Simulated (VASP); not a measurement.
# C in VASP: further runs, part 2 of 2

VASP 6.6.1. The steps go on from the part before.

**3. Single point, PBE**

File INCAR:

```
ALGO = Normal
EDIFF = 1E-7
ENCUT = 520
GGA = PE
ISIF = 2
ISMEAR = 0
LASPH = T
LCHARG = F
LREAL = F
LWAVE = F
NBANDS = 13
NELM = 80
PREC = Accurate
SIGMA = 0.1
```

File KPOINTS:

```
k-points
0
Gamma
  6 6 6
```

File POSCAR:

```
C
1.0
    4.0950944011      0.0000000000      0.0000000000
   -2.0475472006      3.5464557822      0.0000000000
    0.0000000000      0.0000000000      3.8444047366
C
3
Direct
    0.0000000000      0.0000914437      0.3333333333
    0.0000914437      0.0000000000      0.6666666667
    0.9999085563      0.9999085563      0.0000000000
```

Potentials or basis: VASP PAW PBE potentials, release 64 (C).

Launch:

```bash
cat potpaw_PBE.64/C/POTCAR > POTCAR
mpirun -np 1 vasp_std > vasp.out
```

Run time: 16 s. Hardware: 1 thread of AMD EPYC 9R45 (Zen 5), shared host; peak memory 0.13 GiB.

Results (log left out):

```yaml
Free_energy: -24.8828 eV
Pressure: 0.0 GPa
Largest_force: 0.003 eV/Å
Band_gap_on_the_k_mesh: zero (bands 6 and 7 overlap by 7.15 eV)
```

Forces in eV/Å, atoms in the order of the input:
```
C    0.002 -0.003  0.000
C   -0.003  0.000  0.000
C    0.002  0.003  0.000
```

Stress tensor (GPa, compression positive):
```
 0.28  0.00  0.00
 0.00  0.28  0.00
 0.00  0.00 -0.47
```

Levels at points of the mesh, in eV from the Fermi level:
```tsv
k point	band 3	band 4	band 5	band 6	band 7	band 8	band 9	band 10
(0.00, 0.00, 0.00)	-11.15	-4.71	-4.71	4.35	4.50	4.50	4.50	4.50
(0.50, 0.00, 0.00)	-11.12	-5.40	-4.85	3.95	3.95	4.38	4.38	6.79
(0.00, 0.00, 0.50)	-8.75	-2.33	-2.33	-2.33	-2.33	6.42	6.42	8.80
(0.50, 0.00, 0.50)	-8.75	-3.00	-3.00	-2.47	-2.47	8.96	9.09	9.09
```

Caveat: this functional lacks dispersion, which binds layers or chains, so the pressure and a relaxed spacing across them are unreliable.

**4. Relaxation of cell and atoms, PBE**

This run uses another cell than the first one, of 18.61 Å³/atom.

File INCAR:

```
SYSTEM = C
  PREC = Accurate
  ENCUT = 600
  EDIFF = 1E-7
  ISMEAR = 0
  SIGMA = 0.02
  LREAL = .FALSE.
  LASPH = .TRUE.
  NELM = 60
  ALGO = Normal
  ISIF = 3
  LWAVE = .FALSE.
  LCHARG = .FALSE.
  GGA = PE
  IBRION = 2
  NSW = 100
  EDIFFG = -0.01
```

File KPOINTS:

```
regular mesh
0
G
  9 9 20
  0 0 0
```

File POSCAR:

```
C
1.0
    4.0950944011      0.0000000000      0.0000000000
   -2.0475472005      3.5464557822      0.0000000000
    0.0000000000      0.0000000000      1.2814682455
C
1
Direct
    0.0000000000      0.0000000000      0.0000000000
```

Launch:

```bash
cat potpaw_PBE.64/C/POTCAR > POTCAR
mpirun -np 1 vasp_std > vasp.out
```

It took 77 s on 1 thread of AMD EPYC 9R45 (Zen 5), shared host; peak memory 0.11 GiB.

The run converged. Its results:

```yaml
Free_energy: -8.2368 eV
Relaxed_volume: 14.21 Å³/atom
Relaxed_cell: a = 3.577 Å, b = 3.577 Å, c = 1.283 Å, α = 90.00°, β = 90.00°, γ = 120.00°
Space_group_after_relaxing_to_0.1_Å: P6/mmm (No. 191)
Energy_gained_by_relaxing: 19.3 meV/atom
Ionic_steps: 17
Pressure_after_relaxing: 0.0 GPa
Band_gap_on_the_k_mesh: zero (bands 2 and 3 overlap by 14.84 eV)
```

Stress tensor (GPa, compression positive):
```
-0.02  0.00  0.00
 0.00 -0.02  0.00
 0.00  0.00  0.06
```

The path:
| step | energy change (eV) | largest force (eV/Å) | pressure (GPa) | volume (Å³) |
| --- | --- | --- | --- | --- |
| 1 | 0.0000 | 0.0000 | 0.11 | 18.61 |
| 2 | 0.0040 | 0.0000 | -3.73 | 18.64 |
| 3 | -0.0004 | 0.0000 | -0.79 | 18.62 |
| 4 | -0.0014 | 0.0000 | -0.81 | 18.42 |
| 5 | -0.0045 | 0.0000 | -0.88 | 17.84 |
| 6 | -0.0106 | 0.0000 | -0.99 | 16.69 |
| 7 | -0.0188 | 0.0000 | -0.95 | 14.52 |
| 8 | -0.0086 | 0.0000 | 6.30 | 13.99 |
| 9 | -0.0191 | 0.0000 | -0.05 | 14.45 |
| 10 | -0.0191 | 0.0000 | -0.04 | 14.45 |
| 11 | -0.0191 | 0.0000 | -0.02 | 14.45 |
| 12 | -0.0192 | 0.0000 | 0.10 | 14.38 |
| 13 | -0.0192 | 0.0000 | 0.31 | 14.25 |
| 14 | -0.0192 | 0.0000 | 0.19 | 14.23 |
| 15 | -0.0193 | 0.0000 | 0.11 | 14.22 |
| 16 | -0.0193 | 0.0000 | -0.02 | 14.21 |
| 17 | -0.0193 | 0.0000 | 0.01 | 14.21 |

Final structure:
```yaml
crystal:
  lattice:
    - [3.57653, 0.00000, 0.00000]
    - [-1.78827, 3.09737, 0.00000]
    - [0.00000, 0.00000, 1.28296]
  atoms:
    - { symbol: C, position: [0.00000, 0.00000, 0.00000] }
```

Levels at points of the mesh, in eV from the Fermi level:
```tsv
k point	band 1	band 2	band 3	band 4	band 5
(0.00, 0.00, 0.00)	-16.53	-4.58	-4.58	4.84	12.27
(0.00, 0.00, 0.50)	-9.08	8.16	11.41	11.41	24.32
```

Caveat: the volume moved by over 15 % at a fixed basis, so the end points are rough.

**5. Single point, PBE**

This run uses another cell than the first one, of 21.22 Å³/atom.

File INCAR:

```
SYSTEM = C
PREC     = Accurate       ! precision mode
ENCUT    = 520            ! plane-wave cutoff, eV
EDIFF    = 1E-6           ! SCF threshold, eV
ISMEAR   = 0              ! smearing method
SIGMA    = 0.1            ! smearing width, eV
LREAL    = .False.        ! projectors in reciprocal space
LASPH    = .True.         ! aspherical terms in the spheres
NELM     = 100            ! most SCF steps
ALGO     = Normal         ! electronic algorithm
ISIF     = 2              ! what is computed and relaxed
LWAVE    = .False.        ! write WAVECAR
LCHARG   = .False.        ! write CHGCAR
GGA      = PE             ! functional
NBANDS   = 8              ! bands
```

File KPOINTS:

```
Automatic mesh
0
Gamma
  18 18 42
  0 0 0
```

File POSCAR:

```
C
1.0
    4.3715803844      0.0000000000      0.0000000000
   -2.1857901922      3.7858996676      0.0000000000
    0.0000000000      0.0000000000      1.2822980788
C
1
Direct
    0.0000000000      0.0000000000      0.0000000000
```

Launch:

```bash
cat potpaw_PBE.64/C/POTCAR > POTCAR
mpirun -np 1 vasp_std > vasp.out
```

It took 60 s on 1 thread of AMD EPYC 9R45 (Zen 5), shared host; peak memory 0.2 GiB.

It converged, with:

```yaml
Free_energy: -8.2619 eV
Pressure: -0.1 GPa
Band_gap_on_the_k_mesh: zero (bands 2 and 3 overlap by 14.57 eV)
```

Stress tensor (GPa, compression positive):
```
 0.02  0.00  0.00
 0.00  0.02  0.00
 0.00  0.00 -0.29
```

Levels at points of the mesh, in eV from the Fermi level:
```tsv
k point	band 1	band 2	band 3	band 4	band 5	band 6	band 7
(0.00, 0.00, 0.00)	-16.30	-5.10	-5.10	3.85	9.95	9.95	12.29
(0.50, 0.00, 0.00)	-16.24	-5.55	-5.20	6.21	7.08	12.64	12.91
(0.00, 0.00, 0.50)	-9.04	8.53	11.24	11.24	23.70	23.70	24.77
(0.50, 0.00, 0.50)	-9.03	8.62	11.12	11.21	22.06	23.35	27.68
```

**6. Relaxation of cell and atoms, PBE**

File INCAR:

```
ALGO = Normal
EDIFF = 1E-7
EDIFFG = -0.01
ENCUT = 600
GGA = PE
IBRION = 2
ISIF = 3
ISMEAR = 0
LASPH = True
LCHARG = False
LREAL = False
LWAVE = False
NELM = 80
NSW = 100
PREC = Accurate
SIGMA = 0.1
```

File KPOINTS:

```
k-points
0
Gamma
  18 18 42
```

File POSCAR:

```
C
1.0
    3.6153521951      0.0000000000      0.0000000000
   -1.8076760975      3.1309868446      0.0000000000
    0.0000000000      0.0000000000      1.2839134613
C
1
Direct
    0.0000000000      0.0000000000      0.0000000000
```

Potentials or basis: VASP PAW PBE potentials, release 64 (C).

Launch:

```bash
cat potpaw_PBE.64/C/POTCAR > POTCAR
mpirun -np 1 vasp_std > vasp.out
```

OUTCAR:

```text
EDIFF = 1E-7
   EDIFFG = -0.01
   ENCUT = 600
   GGA = PE
   IBRION = 2
   ISIF = 3
   ISMEAR = 0
   LASPH = True
   LREAL = False
   NELM = 80
   NSW = 100
   PREC = Accurate

 ion  position               nearest neighbor table
   1  0.000  0.000  0.000-

  LATTYP: Found a hexagonal cell.
 ALAT       =     3.6153521951
 C/A-ratio  =     0.3551281845

  Lattice vectors:

 A1 = (   3.6153521951,   0.0000000000,   0.0000000000)
 A2 = (  -1.8076760975,   3.1309868446,   0.0000000000)
 A3 = (   0.0000000000,   0.0000000000,   1.2839134613)

Analysis of symmetry for initial positions (statically):
=====================================================================
 Subroutine PRICEL returns:
 Original cell was already a primitive cell.

 Routine SETGRP: Setting up the symmetry group for a
 hexagonal supercell.
[... 490 lines left out ...]
      5       9.2785      0.00000
      6      15.4606      0.00000

 [... further k-points ...]

[... ionic steps 4 to 8 ...]

--------------------------------------- Ionic step        9  -------------------------------------------

 number of electron       3.9999999 magnetization

------------------------ aborting loop because EDIFF is reached ----------------------------------------
[... 65 lines left out ...]
--------------------------------------- Ionic step       11  -------------------------------------------

 number of electron       3.9999999 magnetization

 Free energy of the ion-electron system (eV)
  ---------------------------------------------------
  ext. energy  EPLUGINS =         0.00000000
  ---------------------------------------------------
  free energy    TOTEN  =        -8.25800537 eV

  energy without entropy =       -8.25800162  energy(sigma->0) =       -8.25800349

 E-fermi :  -1.0268     XC(G=0):  -6.7207

 val. band max:       -1.2436311553   @ k =   0.0000   0.0000   0.2381
 cond. band min:      -0.8111654437   @ k =   0.5000   0.0000   0.2619
 fundamental gap:      0.4324657117
 Fermi energy:        -1.0268428262

 k-point     1 :       0.0000    0.0000    0.0000
  band No.  band energies     occupation
      1     -17.3469      2.00000
      2      -6.0514      2.00000
      3      -6.0514      2.00000
      4       2.9725      0.00000
      5       9.4025      0.00000
      6       9.4025      0.00000
[... 235 lines left out ...]
  FREE ENERGIE OF THE ION-ELECTRON SYSTEM (eV)
  ---------------------------------------------------
  free  energy   TOTEN  =        -8.2580053685 eV

  energy  without entropy=       -8.2580016177  energy(sigma->0) =       -8.25800349

 reached required accuracy - stopping structural energy minimisation
```

It took 4 min on 1 thread of AMD EPYC 9R45 (Zen 5), shared host; peak memory 0.16 GiB.

What came out:

| Property | Result |
| --- | --- |
| Free energy | -8.2580 eV |
| Relaxed volume | 19.28 Å³/atom |
| Relaxed cell | a = 4.167 Å, b = 4.167 Å, c = 1.282 Å, α = 90.00°, β = 90.00°, γ = 120.00° |
| Space group after relaxing (to 0.1 Å) | P6/mmm (No. 191) |
| Energy gained by relaxing | 18.8 meV/atom |
| Ionic steps | 11 |
| Pressure after relaxing | 0.0 GPa |
| Band gap on the k mesh | zero (bands 2 and 3 overlap by 14.62 eV) |

Step by step:
```csv
step,energy change (eV),largest force (eV/Å),pressure (GPa),volume (Å³)
1,0.0000,0.0000,-0.04,14.53
2,0.0036,0.0000,4.80,14.52
3,-0.0004,0.0000,1.09,14.53
4,-0.0016,0.0000,1.04,14.71
5,-0.0051,0.0000,0.88,15.24
6,-0.0114,0.0000,0.62,16.32
7,-0.0184,0.0000,0.10,18.61
8,-0.0188,0.0000,-0.07,19.40
9,-0.0188,0.0000,-0.04,19.28
10,-0.0179,0.0000,1.27,19.28
11,-0.0188,0.0000,0.00,19.28
```

Final structure:
```yaml
crystal:
  lattice:
    - [4.16746, 0.00000, 0.00000]
    - [-2.08373, 3.60913, 0.00000]
    - [0.00000, 0.00000, 1.28173]
  atoms:
    - { symbol: C, position: [0.00000, 0.00000, 0.00000] }
```

Caveat: the volume moved by over 15 % at a fixed basis, so the end points are rough.

**7. Summary**

```csv
task,cell,k mesh,cutoff (eV),smearing,gap on the mesh (eV),pressure (GPa),relaxed volume (Å³/atom)
single point,"a = 3.615, b = 3.615, c = 1.284 Å, angles 90.0, 90.0, 120.0°, 1 atom, atomic positions A",9 × 9 × 20,520,gaussian 0.02 eV,none,-0.2,-
single point,"a = 4.095, b = 4.095, c = 3.844 Å, angles 90.0, 90.0, 120.0°, 3 atoms, atomic positions B",6 × 6 × 6,520,gaussian 0.1 eV,none,0.0,-
relaxation of cell and atoms,"relaxed from a = 4.095, b = 4.095, c = 1.281 Å, angles 90.0, 90.0, 120.0°, 1 atom, atomic positions A",9 × 9 × 20,600,gaussian 0.02 eV,none,0.0,14.21
single point,"a = 4.372, b = 4.372, c = 1.282 Å, angles 90.0, 90.0, 120.0°, 1 atom, atomic positions A",18 × 18 × 42,520,gaussian 0.1 eV,none,-0.1,-
relaxation of cell and atoms,"relaxed from a = 3.615, b = 3.615, c = 1.284 Å, angles 90.0, 90.0, 120.0°, 1 atom, atomic positions A",18 × 18 × 42,600,gaussian 0.1 eV,none,0.0,19.28
```

Alike in all rows: level PBE; potentials or basis VASP PAW PBE potentials, release 64 (C); no spin polarisation.

Caveats: the volume moved by over 15 % at a fixed basis, so the end points are rough (at least some runs); this functional lacks dispersion, which binds layers or chains, so the pressure and a relaxed spacing across them are unreliable (at least some runs).

Absolute energies hang on the potentials; compare differences alone.

The gap in the log of VASP goes by the Fermi energy; the results here count the filled bands.